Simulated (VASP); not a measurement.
# Al2O3 (P1) in VASP: single point with r2SCAN

Aim: the single point of Al2O3 with r2SCAN.

Everything below comes from runs of VASP 6.6.1. Logs are shortened: lines on timing, memory, paths and dates and some standing lists are left out, and cuts for length are marked.

## Step 1: The cell of the first run

The typed cell holds 20 atoms: a = 4.759 Å, b = 4.759 Å, c = 9.979 Å, α = 69.04°, β = 61.52°, γ = 60.00°.

## Step 2: Single point, r2SCAN (the part above a cut slid along it)

POSCAR

```
Al2O3
1.0
   -4.7591429030      0.0000000000      0.0000000000
   -2.3795714515     -4.1215386542      0.0000000000
   -4.7591429030     -1.3738462181      8.6632716240
Al O
8 12
Direct
   -0.1031207124      0.0740417150      0.3543248549
    0.1468792876      0.5740417150      0.8543248549
    0.1516707124      0.1759582850      0.0485751451
    0.4016707124      0.6759582850      0.5485751451
    0.2766707124      0.4259582850      0.2985751451
    0.5266707124      0.9259582850      0.7985751451
    0.0218792876      0.3240417150      0.6043248549
    0.7718792876      0.8240417150      0.1043248549
   -0.0321104984      0.6250000000      0.7014500000
    0.7178895016      0.1250000000      0.2014500000
    0.5806604984      0.3186145016      0.7014500000
    0.3306604984      0.8186145016      0.2014500000
    0.2742750000      0.9313854984      0.7014500000
    0.0242750000      0.4313854984      0.2014500000
   -0.2943395016      0.8750000000      0.9514500000
    0.4556604984      0.3750000000      0.4514500000
    0.0928895016      0.1813854984      0.9514500000
   -0.1571104984      0.6813854984      0.4514500000
    0.3992750000      0.5686145016      0.9514500000
    0.1492750000      0.0686145016      0.4514500000
```

INCAR.step1

```
PREC     = Accurate       # precision mode
ENCUT    = 660            # plane-wave cutoff, eV
ISMEAR   = 0              # smearing method
SIGMA    = 0.05           # smearing width, eV
LREAL    = False          # projectors in reciprocal space
LASPH    = True           # aspherical terms in the spheres
NELM     = 120            # most SCF steps
NBANDS   = 64             # bands
GGA      = PE             # functional
ALGO     = Normal         # electronic algorithm
EDIFF    = 1E-5           # SCF threshold, eV
LWAVE    = True           # write WAVECAR
LCHARG   = False          # write CHGCAR
GGA_COMPAT= False
```

INCAR.step2

```
PREC     = Accurate       # precision mode
ENCUT    = 660            # plane-wave cutoff, eV
EDIFF    = 1E-6           # SCF threshold, eV
ISMEAR   = 0              # smearing method
SIGMA    = 0.05           # smearing width, eV
LREAL    = False          # projectors in reciprocal space
LASPH    = True           # aspherical terms in the spheres
NELM     = 120            # most SCF steps
ALGO     = Normal         # electronic algorithm
ISIF     = 2              # what is computed and relaxed
LWAVE    = False          # write WAVECAR
LCHARG   = False          # write CHGCAR
METAGGA  = R2SCAN         # meta-GGA
LMIXTAU  = True         
NBANDS   = 64             # bands
ISTART   = 1            
GGA_COMPAT= False
```

KPOINTS

```
regular mesh
0
Gamma
  6 6 3
```

Potentials or basis: VASP PAW PBE potentials, release 64 (Al, O).

Launch:

```
cat potpaw_PBE.64/Al/POTCAR potpaw_PBE.64/O/POTCAR > POTCAR
cp INCAR.step1 INCAR
mpirun -np 1 vasp_std > vasp.out
cp INCAR.step2 INCAR
mpirun -np 1 vasp_std > vasp.out
```

OUTCAR:

```text
PREC = Accurate
   ENCUT = 660
   EDIFF = 1E-6
   ISMEAR = 0
   LREAL = False
   LASPH = True
   NELM = 120
   ISIF = 2
   METAGGA = R2SCAN
   ISTART = 1

 ion  position               nearest neighbor table
   1  0.897  0.074  0.354-  18 1.86  20 1.86  16 1.86  12 1.97  10 1.97  14 1.97   3 2.65   5 2.79
                             5 2.79   5 2.79   4 3.22   4 3.22   4 3.22
   2  0.147  0.574  0.854-  17 1.86  19 1.86  15 1.86  11 1.97   9 1.97  13 1.97   3 2.17   8 2.56
                             4 2.65   6 2.79   6 2.79   6 2.79
   3  0.152  0.176  0.049-  17 1.12  14 1.97  10 1.97  12 1.97   2 2.17  15 2.17  19 2.37   6 2.56
                             1 2.65   8 2.79   8 2.79   8 2.79
   4  0.402  0.676  0.549-  20 1.86  18 1.86  16 1.86  13 1.97   9 1.97  11 1.97   2 2.65   7 2.79
                             7 2.79   7 2.79   1 3.22   1 3.22   1 3.22
   5  0.277  0.426  0.299-  12 1.86  14 1.86  10 1.86  18 1.97  16 1.97  20 1.97   7 2.65   1 2.79
                             1 2.79   1 2.79   8 3.22   8 3.22   8 3.22
   6  0.527  0.926  0.799-  11 1.86  13 1.86   9 1.86  17 1.97  15 1.97  19 1.97   3 2.56   2 2.79
                             2 2.79   2 2.79   7 3.22   7 3.22   7 3.22
   7  0.022  0.324  0.604-  13 1.86  11 1.86   9 1.86  20 1.97  16 1.97  18 1.97   5 2.65   4 2.79
                             4 2.79   4 2.79   6 3.22   6 3.22   6 3.22
   8  0.772  0.824  0.104-  15 1.61  14 1.86  12 1.86  10 1.86  19 2.46  17 2.46   2 2.56   3 2.79
                             3 2.79   3 2.79   5 3.22   5 3.22   5 3.22
   9  0.968  0.625  0.701-   6 1.86   7 1.86   2 1.97   4 1.97
  10  0.718  0.125  0.201-   5 1.86   8 1.86   1 1.97   3 1.97
  11  0.581  0.319  0.701-   6 1.86   7 1.86   2 1.97   4 1.97
  12  0.331  0.819  0.201-   5 1.86   8 1.86   1 1.97   3 1.97
  13  0.274  0.931  0.701-   7 1.86   6 1.86   4 1.97   2 1.97
  14  0.024  0.431  0.201-   8 1.86   5 1.86   3 1.97   1 1.97
  15  0.706  0.875  0.951-   8 1.61   2 1.86   6 1.97   3 2.17
  16  0.456  0.375  0.451-   1 1.86   4 1.86   5 1.97   7 1.97
  17  0.093  0.181  0.951-   3 1.12   2 1.86   6 1.97   8 2.46
  18  0.843  0.681  0.451-   1 1.86   4 1.86   5 1.97   7 1.97
  19  0.399  0.569  0.951-   2 1.86   6 1.97   3 2.37   8 2.46
  20  0.149  0.069  0.451-   4 1.86   1 1.86   7 1.97   5 1.97

 -----------------------------------------------------------------------------
|                                                                             |
|           W    W    AA    RRRRR   N    N  II  N    N   GGGG   !!!           |
|           W    W   A  A   R    R  NN   N  II  NN   N  G    G  !!!           |
|           W    W  A    A  R    R  N N  N  II  N N  N  G       !!!           |
|           W WW W  AAAAAA  RRRRR   N  N N  II  N  N N  G  GGG   !            |
|           WW  WW  A    A  R   R   N   NN  II  N   NN  G    G                |
|           W    W  A    A  R    R  N    N  II  N    N   GGGG   !!!           |
|                                                                             |
|     The distance between some ions is very small. Please check the          |
|     nearest-neighbor list in the OUTCAR file.                               |
|     I HOPE YOU KNOW WHAT YOU ARE DOING!                                     |
[... 198 lines left out ...]
  volume/ion in A,a.u.               =       8.50        57.34
  Fermi-wavevector in a.u.,A,eV,Ry     =   1.353345  2.557451 24.919655  1.831543
  Thomas-Fermi vector in A             =   2.480608
   LORBIT       =      0    0 simple, 1 ext, 2 COOP (PROOUT), +10 PAW based schemes
   METAGGA = R2SCAN    functional components
   LHFCALC =     F    Hartree Fock is set to
   AEXX    =    0.0000 exact exchange contribution
   IVDW    =     0    specifies the selected vdW correction
   LEPSILON=     F    determine dielectric tensor
   LRPA    =     F    only Hartree local field effects (RPA)
 non-spin polarized calculation
 Gauss-broadening in eV      SIGMA  =   0.05
  energy-cutoff  :      660.00
  volume of cell :      169.93
 maximum number of plane-waves:      6570
   NGX = 19   NGY = 19   NGZ = 41

 number of electron      95.9999995 magnetization

 Free energy of the ion-electron system (eV)
  ---------------------------------------------------
  ext. energy  EPLUGINS =         0.00000000
  ---------------------------------------------------
  free energy    TOTEN  =      -171.38867114 eV

  energy without entropy =     -171.38867114  energy(sigma->0) =     -171.38867114

 E-fermi :   6.8249     XC(G=0): -12.1810

 val. band max:        6.6033702858   @ k =   0.0000   0.0000   0.0000
 cond. band min:      11.4161364638   @ k =   0.0000   0.0000   0.0000
 fundamental gap:      4.8127661779
 Fermi energy:         6.8248801278

 k-point     1 :       0.0000    0.0000    0.0000
  band No.  band energies     occupation
      1     -14.8081      2.00000
      2     -13.8880      2.00000
      3     -13.5862      2.00000
      4     -12.9608      2.00000
      5     -12.4651      2.00000
      6     -12.1848      2.00000
[... 1501 lines left out ...]
     59      17.3597      0.00000
     60      17.5228      0.00000

 [... further k-points ...]

 [bands above 60 left out]

------------------------ aborting loop because EDIFF is reached ----------------------------------------

  FORCE on cell =-STRESS in cart. coord.  units (eV):
  Direction    XX          YY          ZZ          XY          YZ          ZX
  --------------------------------------------------------------------------------------
  -------------------------------------------------------------------------------------
  Total       31.4120060      2.9069523     68.3094888      4.5410129     -4.7665374    -41.6573434
  in kB      296.1666825     27.4080687    644.0529351     42.8147356    -44.9410831   -392.7643840
  external PRESSURE =     322.5425621 kB  Pullay stress =       0.0000000 kB

 VOLUME and BASIS-vectors are now :
 -----------------------------------------------------------------------------
  energy-cutoff  :      660.00
  volume of cell :      169.93
      direct lattice vectors                 reciprocal lattice vectors
    -4.759142903  0.000000000  0.000000000    -0.210121869  0.121313917 -0.096191528
    -2.379571451 -4.121538654  0.000000000     0.000000000 -0.242627835 -0.038476611
    -4.759142903 -1.373846218  8.663271624     0.000000000  0.000000000  0.115429833

 POSITION                                       TOTAL-FORCE (eV/Angst)
 -----------------------------------------------------------------------------------
     -6.13085     -0.79195      3.06961         0.009949      0.155718      0.374470
     -6.13085     -3.53965      7.40125        -0.428860     -2.512417     -5.945816
     -1.37170     -0.79195      0.42082       -50.603962     -4.160834     62.884637
     -6.13085     -3.53965      4.75246        -0.002214     -0.082302      0.299189
     -3.75128     -2.16580      2.58664        -0.135518     -0.106531      0.076772
     -8.51042     -4.91349      6.91827         0.629229      1.634056      0.078488
[... 12 lines left out ...]
     -7.78135     -3.65071      8.24267         3.558177     -0.280884     -0.843439
     -3.02221     -0.90302      3.91103         0.054309     -0.100730     -0.218085
 -----------------------------------------------------------------------------------
    total drift:                               -0.000247      0.000272     -0.000041

  FREE ENERGIE OF THE ION-ELECTRON SYSTEM (eV)
  ---------------------------------------------------
  free  energy   TOTEN  =      -171.3886711386 eV

  energy  without entropy=     -171.3886711386  energy(sigma->0) =     -171.38867114
```

OUTCAR.step1:

```text
PREC = Accurate
   ENCUT = 660
   ISMEAR = 0
   LREAL = False
   LASPH = True
[... 1819 lines left out ...]
     -3.75128     -2.16580      2.58664        -0.135950     -0.102388      0.028548
     -8.51042     -4.91349      6.91827         0.621011      1.552173     -0.000300
[... 12 lines left out ...]
     -7.78135     -3.65071      8.24267         3.159272     -0.200678     -0.634625
     -3.02221     -0.90302      3.91103         0.071206     -0.069687     -0.207593
 -----------------------------------------------------------------------------------
    total drift:                               -0.001122     -0.001112     -0.001505

  FREE ENERGIE OF THE ION-ELECTRON SYSTEM (eV)
  ---------------------------------------------------
  free  energy   TOTEN  =      -128.6582139308 eV

  energy  without entropy=     -128.6582139308  energy(sigma->0) =     -128.65821393
```

Wall time 2.2 h (1 thread of Intel Xeon 8259CL, shared host); peak memory 0.74 GiB.

What came out:

```yaml
Free_energy: -171.3887 eV
Pressure: 32.3 GPa
Largest_force: 80.824 eV/Å
Band_gap_on_the_k_mesh: 4.81 eV
```

Forces in eV/Å, atoms in the order of the input:
```
Al    0.010   0.156   0.374
Al   -0.429  -2.512  -5.946
Al  -50.604  -4.161  62.885
Al   -0.002  -0.082   0.299
Al   -0.136  -0.107   0.077
Al    0.629   1.634   0.078
Al   -0.061   0.034   0.416
Al   -2.769  -0.941   5.150
O    -0.230  -0.054  -0.069
O     0.530   0.203   0.406
O     0.271   0.283   0.038
O     0.537  -0.512   1.189
O     0.115  -0.197  -0.477
O     1.359   0.176   0.382
O     0.839   0.544  -4.314
O     0.020   0.028  -0.189
O    46.274   5.820 -59.103
O     0.035   0.070  -0.135
O     3.558  -0.281  -0.843
O     0.054  -0.101  -0.218
```

Stress tensor (GPa, compression positive):
```
 29.62   4.28 -39.28
  4.28   2.74  -4.49
-39.28  -4.49  64.41
```

Caveat: the cell differs from its parent crystal (the part above a cut slid along it); atoms lie so close that the PAW spheres overlap strongly, which falsifies energies and pressures; the stress differs along the axes, from 3 to 64 GPa; the PAW data sets were made with another functional, which shifts forces and pressure a little.
